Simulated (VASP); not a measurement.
# Si3Ge (Cm) in VASP: further runs

Runs on Si3Ge. Level: PBEsol. Tasks: single point.

All numbers are computed with VASP 6.6.1; they aren't measurements. Logs are shortened: lines on timing, memory, paths and dates and some standing lists are left out, and cuts for length are marked.

**1. The cell of the first run**

The structure is monoclinic, space group Cm (No. 8). The conventional cell has a = 13.438 Å, b = 7.758 Å, c = 7.760 Å, α = 90.00°, β = 125.26°, γ = 90.00°. Within 3.1 Å of Ge (site symmetry 1) lie 3 Si at 2.38 to 2.39 Å and 1 Ge at 2.42 Å. Ge (site symmetry m) has 4 Si at 2.38 to 2.40 Å within 3.1 Å. Within 3.1 Å of Ge (site symmetry m) lie 2 Si at 2.38 Å and 2 Ge at 2.42 Å. Si (site symmetry m) has 3 Si at 2.35 to 2.37 Å and 1 Ge at 2.38 Å within 3.1 Å. Within 3.1 Å of Si (site symmetry m) lie 4 Si at 2.35 to 2.37 Å. Si (site symmetry m) has 3 Si at 2.36 to 2.37 Å and 1 Ge at 2.38 Å within 3.1 Å. Si (site symmetry 1) has 4 Si at 2.36 to 2.38 Å within 3.1 Å. Within 3.1 Å of Si (site symmetry m) lie 1 Si at 2.35 Å and 3 Ge at 2.38 Å.

**2. Single point, PBEsol**

The input, INCAR:

```
ALGO     = Normal         # electronic algorithm
EDIFF    = 1E-6           # SCF threshold, eV
ENCUT    = 500            # plane-wave cutoff, eV
GGA      = PS             # functional
GGA_COMPAT= F            
ISIF     = 2              # what is computed and relaxed
ISMEAR   = 0              # smearing method
LASPH    = T              # aspherical terms in the spheres
LCHARG   = T              # write CHGCAR
LELF     = T              # ELF
LREAL    = F              # projectors in reciprocal space
LVHAR    = T            
LWAVE    = F              # write WAVECAR
NBANDS   = 66             # bands
NELM     = 120            # most SCF steps
PREC     = Accurate       # precision mode
SIGMA    = 0.02           # smearing width, eV
```

The input, KPOINTS:

```
k-points
0
Gamma
  3 3 3
```

The input, POSCAR:

```
Si3Ge
1.0
   -0.0002081789      5.4859672711      5.4860569886
    5.4866988694     -0.0009397772      5.4867885870
    5.4857590922      5.4857590922      0.0000000000
Ge Si
4 12
Direct
    0.3765418262      0.3765362549      0.3704940075
    0.3765418262      0.3765362549      0.8764279114
    0.3751323764      0.8749537085      0.3749569576
    0.2469317685      0.2470686942      0.7529997687
    0.3764228543      0.8707824278      0.8763973589
    0.8748955431      0.3752065555      0.3749489507
    0.8707630247      0.3764229498      0.8764070127
    0.8749339961      0.8749675666      0.3749112587
    0.8749339961      0.8749675666      0.8751871785
    0.2458808308      0.2512668290      0.2514261701
    0.2471107024      0.7528169125      0.2473574560
    0.2471107024      0.7528169125      0.7527149291
    0.7542368596      0.2484985767      0.2485224297
    0.7542368596      0.2484985767      0.7487421340
    0.7541452711      0.7487567387      0.2485489951
    0.7501815625      0.7499034750      0.7499574812
```

Potentials or basis: VASP PAW PBE potentials, release 64 (Ge_d, Si).

The run is started by

```sh
cat potpaw_PBE.64/Ge_d/POTCAR potpaw_PBE.64/Si/POTCAR > POTCAR
mpirun -np 1 vasp_std > vasp.out
```

OUTCAR:

```text
EDIFF = 1E-6
   ENCUT = 500
   GGA = PS
   ISIF = 2
   ISMEAR = 0
   LASPH = T
   LREAL = F
   NELM = 120
   PREC = Accurate

 ion  position               nearest neighbor table
   1  0.377  0.377  0.370-  10 2.38  11 2.38  13 2.39   4 2.42
   2  0.377  0.377  0.876-  10 2.38  12 2.38  14 2.39   4 2.42
   3  0.375  0.875  0.375-  10 2.38  12 2.39  11 2.39  15 2.40
   4  0.247  0.247  0.753-   7 2.38   5 2.38   2 2.42   1 2.42
   5  0.376  0.871  0.876-  12 2.35  11 2.35  16 2.37   4 2.38
   6  0.875  0.375  0.375-  10 2.35  15 2.37  14 2.37  13 2.37
[... 8 lines left out ...]
  15  0.754  0.749  0.249-   8 2.37   9 2.37   6 2.37   3 2.40
  16  0.750  0.750  0.750-   7 2.37   5 2.37   8 2.38   9 2.38

  LATTYP: Found a base centered monoclinic cell.
 ALAT       =    13.4381370459
 B/A-ratio  =     0.5773147633
 C/A-ratio  =     0.5774355754
 COS(beta)  =    -0.5772815971

  Lattice vectors:

 A1 = (  -0.0002081789,   5.4859672711,   5.4860569886)
 A2 = (  -5.4859672711,   0.0002081789,   5.4860569886)
 A3 = (   5.4869070483,  -5.4869070483,   0.0007315984)

Analysis of symmetry for initial positions (statically):
=====================================================================
 Subroutine PRICEL returns:
 Original cell was already a primitive cell.

 Routine SETGRP: Setting up the symmetry group for a
 base centered monoclinic supercell.

 Subroutine GETGRP returns: Found  2 space group operations
 (whereof  2 operations were pure point group operations)
 out of a pool of  4 trial point group operations.

The static configuration has the point symmetry C_1h.

Analysis of symmetry for dynamics (positions and initial velocities):
=====================================================================
 Subroutine PRICEL returns:
 Original cell was already a primitive cell.

 Routine SETGRP: Setting up the symmetry group for a
 base centered monoclinic supercell.

 Subroutine GETGRP returns: Found  2 space group operations
 (whereof  2 operations were pure point group operations)
 out of a pool of  4 trial point group operations.

The dynamic configuration has the point symmetry C_1h.

 Subroutine INISYM returns: Found  2 space group operations
 (whereof  2 operations are pure point group operations),
 and found     1 'primitive' translations

----------------------------------------------------------------------------------------
[... 111 lines left out ...]
   NFREE  =      0    steps in history (QN), initial steepest desc. (CG)
   ISIF   =      2    stress and relaxation
   ISYM   =      2    0-nonsym 1-usesym 2-fastsym
   POTIM  = 0.5000    time-step for ionic-motion
   TEBEG  =    0.0;   TEEND  =   0.0 temperature during run
   PSTRESS=    0.0 pullay stress
   NELECT =     104.0000    total number of electrons
   NUPDOWN=      -1.0000    fix difference up-down
   EMIN   =  10.00;   EMAX   =-10.00  energy-range for DOS
   EFERMI =   0.00;   METHOD = LEGACY
   ISMEAR =     0;   SIGMA  =   0.02  broadening in eV -4-tet -1-fermi 0-gaus
   EFERMI_NEDOS =   21; number of points for ismear=-14 and -15
   IALGO  =     38    algorithm
   IMIX   =      4    mixing-type and parameters
     AMIX     =   0.40;   BMIX     =  1.00
     AMIX_MAG =   1.60;   BMIX_MAG =  1.00
  volume/ion in A,a.u.               =      20.64       139.30
  Fermi-wavevector in a.u.,A,eV,Ry     =   1.113759  2.104700 16.877485  1.240460
  Thomas-Fermi vector in A             =   2.250348
   LORBIT       =      0    0 simple, 1 ext, 2 COOP (PROOUT), +10 PAW based schemes
   GGA     = PS    functional components
   LHFCALC =     F    Hartree Fock is set to
   AEXX    =    0.0000 exact exchange contribution
   IVDW    =     0    specifies the selected vdW correction
   LEPSILON=     F    determine dielectric tensor
   LRPA    =     F    only Hartree local field effects (RPA)
 non-spin polarized calculation
 Gauss-broadening in eV      SIGMA  =   0.02
  energy-cutoff  :      500.00
  volume of cell :      330.28
 maximum number of plane-waves:      8393
 NGX is ok and might be reduce to    60
   NGX = 29   NGY = 29   NGZ = 29

 number of electron     103.9999994 magnetization

 Free energy of the ion-electron system (eV)
  ---------------------------------------------------
  ext. energy  EPLUGINS =         0.00000000
  ---------------------------------------------------
  free energy    TOTEN  =       -88.34012521 eV

  energy without entropy =      -88.34012521  energy(sigma->0) =      -88.34012521

 E-fermi :   5.7213     XC(G=0):  -9.7175

 val. band max:        5.5846058322   @ k =   0.0000   0.0000   0.0000
 cond. band min:       5.9811756669   @ k =   0.0000   0.0000   0.0000
 fundamental gap:      0.3965698347
 Fermi energy:         5.7212715376

 k-point     1 :       0.0000    0.0000    0.0000
  band No.  band energies     occupation
      1     -18.7683      2.00000
      2     -18.7279      2.00000
      3     -18.6577      2.00000
      4     -18.6565      2.00000
      5     -18.6512      2.00000
      6     -18.6257      2.00000
[... 659 lines left out ...]
     63       9.0622      0.00000
     64       9.1542      0.00000
 [bands above 64 left out]

------------------------ aborting loop because EDIFF is reached ----------------------------------------

  FORCE on cell =-STRESS in cart. coord.  units (eV):
  Direction    XX          YY          ZZ          XY          YZ          ZX
  --------------------------------------------------------------------------------------
  -------------------------------------------------------------------------------------
  Total        0.0940414      0.0940414      0.0967216      0.0079271     -0.0039793      0.0039793
  in kB        0.4561902      0.4561902      0.4691916      0.0384538     -0.0193033      0.0193034
  external PRESSURE =       0.4605240 kB  Pullay stress =       0.0000000 kB

 VOLUME and BASIS-vectors are now :
 -----------------------------------------------------------------------------
  energy-cutoff  :      500.00
  volume of cell :      330.28
      direct lattice vectors                 reciprocal lattice vectors
    -0.000208179  5.485967271  5.486056989    -0.091132096  0.091132096  0.091146215
     5.486698869 -0.000939777  5.486788587     0.091119945 -0.091119945  0.091121912
     5.485759092  5.485759092  0.000000000     0.091151165  0.091139013 -0.091134064

 POSITION                                       TOTAL-FORCE (eV/Angst)
 -----------------------------------------------------------------------------------
      4.09830      4.09778      4.13170        -0.001439     -0.004043     -0.002840
      6.87374      6.87321      4.13170         0.004043      0.001439     -0.002840
      6.85745      4.11407      6.85868         0.007497     -0.007497     -0.001289
      5.48632      5.48520      2.71030        -0.002339      0.002339     -0.002998
      9.58535      6.87193      6.84288         0.008608     -0.008608      0.007574
      4.11534      6.85618      6.85841        -0.005680      0.005680      0.000197
[... 8 lines left out ...]
      5.47153      5.49999      8.24555         0.004782     -0.004782     -0.008307
      8.22842      8.22885      8.23010         0.001630     -0.001630     -0.005346
 -----------------------------------------------------------------------------------
    total drift:                               -0.000111      0.000104     -0.000517

  FREE ENERGIE OF THE ION-ELECTRON SYSTEM (eV)
  ---------------------------------------------------
  free  energy   TOTEN  =       -88.3401252061 eV

  energy  without entropy=      -88.3401252061  energy(sigma->0) =      -88.34012521
```

OSZICAR:

```text
N       E                     dE             d eps       ncg     rms          rms(c)
DAV:   1     0.100521742587E+04    0.10052E+04   -0.42616E+04  1732   0.252E+03
DAV:   2     0.114778586084E+03   -0.89044E+03   -0.84803E+03  1320   0.804E+02
DAV:   3    -0.754730076451E+02   -0.19025E+03   -0.18237E+03  1520   0.193E+02
DAV:   4    -0.895420076609E+02   -0.14069E+02   -0.13922E+02  1638   0.611E+01
DAV:   5    -0.899974280947E+02   -0.45542E+00   -0.45400E+00  1640   0.114E+01    0.130E+01
DAV:   6    -0.888622252791E+02    0.11352E+01   -0.66521E-01  1632   0.338E+00    0.768E+00
DAV:   7    -0.883303545063E+02    0.53187E+00   -0.10206E+00  1536   0.388E+00    0.499E-01
DAV:   8    -0.883380366036E+02   -0.76821E-02   -0.89219E-02  1744   0.346E+00    0.305E-01
DAV:   9    -0.883395481403E+02   -0.15115E-02   -0.64238E-03  1864   0.106E+00    0.176E-01
DAV:  10    -0.883399507646E+02   -0.40262E-03   -0.12681E-03  1912   0.287E-01    0.897E-02
DAV:  11    -0.883401234639E+02   -0.17270E-03   -0.39214E-04  1560   0.309E-01    0.142E-02
DAV:  12    -0.883401215974E+02    0.18665E-05   -0.38465E-05  1816   0.212E-01    0.775E-03
DAV:  13    -0.883401237320E+02   -0.21346E-05   -0.12995E-05  1672   0.540E-02    0.365E-03
DAV:  14    -0.883401248788E+02   -0.11468E-05   -0.10805E-05  1200   0.578E-02    0.182E-03
DAV:  15    -0.883401252061E+02   -0.32726E-06   -0.27602E-06  1200   0.287E-02
   1 F= -.88340125E+02 E0= -.88340125E+02  d E =-.219993E-23
```

stdout:

```text
POSCAR found type information on POSCAR GeSi
 POSCAR found :  2 types and      16 ions
 scaLAPACK will be used
 -----------------------------------------------------------------------------
|                                                                             |
|                                                                             |
|     You enforced a specific xc type in the INCAR file but a different       |
|     I HOPE YOU KNOW WHAT YOU ARE DOING!                                     |
|                                                                             |
 -----------------------------------------------------------------------------

 LDA part: xc-table for (Slater+PW92), standard interpolation
 POSCAR, INCAR and KPOINTS ok, starting setup
 FFT: planning ... GRIDC
 FFT: planning ... GRID_SOFT
 FFT: planning ... GRID
 WAVECAR not read
 entering main loop
```

It took 5.6 min on 1 thread of Oxide Virtual Turin-like, shared host; peak memory 0.52 GiB.

What came out:

| Item | Value |
| --- | --- |
| Free energy | -88.3401 eV |
| Pressure | 0.0 GPa |
| Largest force | 0.015 eV/Å |
| Band gap on the k mesh | 0.40 eV |

Forces in eV/Å, atoms in the order of the input:
```
Ge  -0.001 -0.004 -0.003
Ge   0.004  0.001 -0.003
Ge   0.007 -0.007 -0.001
Ge  -0.002  0.002 -0.003
Si   0.009 -0.009  0.008
Si  -0.006  0.006  0.000
Si  -0.008  0.008  0.008
Si   0.001  0.002  0.004
Si  -0.002 -0.001  0.004
Si  -0.007  0.007  0.007
Si  -0.005  0.014  0.002
Si  -0.014  0.005  0.002
Si   0.010 -0.008 -0.006
Si   0.008 -0.010 -0.006
Si   0.005 -0.005 -0.008
Si   0.002 -0.002 -0.005
```

Levels at points of the mesh, in eV from the valence-band top:
| k point | band 50 | band 51 | band 52 | band 53 | band 54 | band 55 |
| --- | --- | --- | --- | --- | --- | --- |
| (0.00, 0.00, 0.00) | -0.03 | -0.01 | 0.00 | 0.40 | 0.44 | 0.46 |

Caveat: the PAW data sets were made with another functional, which shifts forces and pressure a little. A k mesh can miss the band edges.

**3. Single point, PBEsol**

The input, INCAR:

```
SYSTEM = Si3Ge
PREC = Accurate ; ENCUT = 500
EDIFF = 1E-6 ; ISMEAR = 0
SIGMA = 0.1 ; LREAL = .FALSE.
LASPH = .TRUE. ; NELM = 120
ALGO = Normal ; ISIF = 2
LWAVE = .FALSE. ; LCHARG = .FALSE.
GGA = PS ; NBANDS = 66
GGA_COMPAT = .FALSE.
```

The input, KPOINTS:

```
regular mesh
0
G
  4 4 4
  0 0 0
```

The input, POSCAR:

```
Si3Ge
1.0
    0.0000000000      5.4847950000      5.4847950000
    5.4847950000      0.0000000000      5.4847950000
    5.4847950000      5.4847950000      0.0000000000
Ge Si
4 12
Direct
    0.3750000000      0.3750000000      0.3750000000
    0.3750000000      0.3750000000      0.8750000000
    0.3750000000      0.8750000000      0.3750000000
    0.2500000000      0.2500000000      0.7500000000
    0.3750000000      0.8750000000      0.8750000000
    0.8750000000      0.3750000000      0.3750000000
    0.8750000000      0.3750000000      0.8750000000
    0.8750000000      0.8750000000      0.3750000000
    0.8750000000      0.8750000000      0.8750000000
    0.2500000000      0.2500000000      0.2500000000
    0.2500000000      0.7500000000      0.2500000000
    0.2500000000      0.7500000000      0.7500000000
    0.7500000000      0.2500000000      0.2500000000
    0.7500000000      0.2500000000      0.7500000000
    0.7500000000      0.7500000000      0.2500000000
    0.7500000000      0.7500000000      0.7500000000
```

Potentials or basis: VASP PAW PBE potentials, release 64 (Ge_d, Si).

The run is started by

```sh
cat potpaw_PBE.64/Ge_d/POTCAR potpaw_PBE.64/Si/POTCAR > POTCAR
mpirun -np 1 vasp_std > vasp.out
```

Wall time 11 min (1 thread of Oxide Virtual Turin-like, shared host); peak memory 0.68 GiB.

Results (log left out):

```yaml
Free_energy: -88.4644 eV
Pressure: 0.1 GPa
Largest_force: 0.533 eV/Å
Band_gap_on_the_k_mesh: 0.48 eV
```

Forces in eV/Å, atoms in the order of the input:
```
Ge  -0.269 -0.292  0.247
Ge   0.292  0.269  0.247
Ge   0.024 -0.024  0.000
Ge  -0.001  0.001 -0.533
Si  -0.213  0.213 -0.254
Si  -0.022  0.022  0.021
Si   0.214 -0.214 -0.233
Si  -0.021  0.000  0.022
Si   0.000  0.021  0.022
Si   0.228 -0.228 -0.213
Si  -0.019 -0.459  0.002
Si   0.459  0.019  0.002
Si  -0.231  0.211  0.231
Si  -0.211  0.231  0.231
Si  -0.230  0.230  0.230
Si   0.000  0.000 -0.022
```

Levels at points of the mesh, in eV from the valence-band top:
```
           k point  band 49  band 50  band 51  band 52  band 53  band 54  band 55  band 56
(0.00, 0.00, 0.00)    -1.24    -0.01     0.00     0.00     0.48     0.52     0.54     0.64
(0.50, 0.00, 0.00)    -0.87    -0.87    -0.74    -0.74     1.29     1.29     1.29     1.39
(0.00, 0.50, 0.00)    -0.84    -0.84    -0.77    -0.77     1.25     1.36     1.38     1.40
(0.00, 0.00, 0.50)    -0.82    -0.82    -0.79    -0.78     1.27     1.33     1.38     1.43
(0.50, 0.50, 0.00)    -1.41    -1.39    -1.39    -1.38     0.95     1.04     2.19     2.28
(0.00, 0.50, 0.50)    -1.41    -1.39    -1.39    -1.38     0.95     1.04     2.19     2.28
```

Caveat: the PAW data sets were made with another functional, which shifts forces and pressure a little.
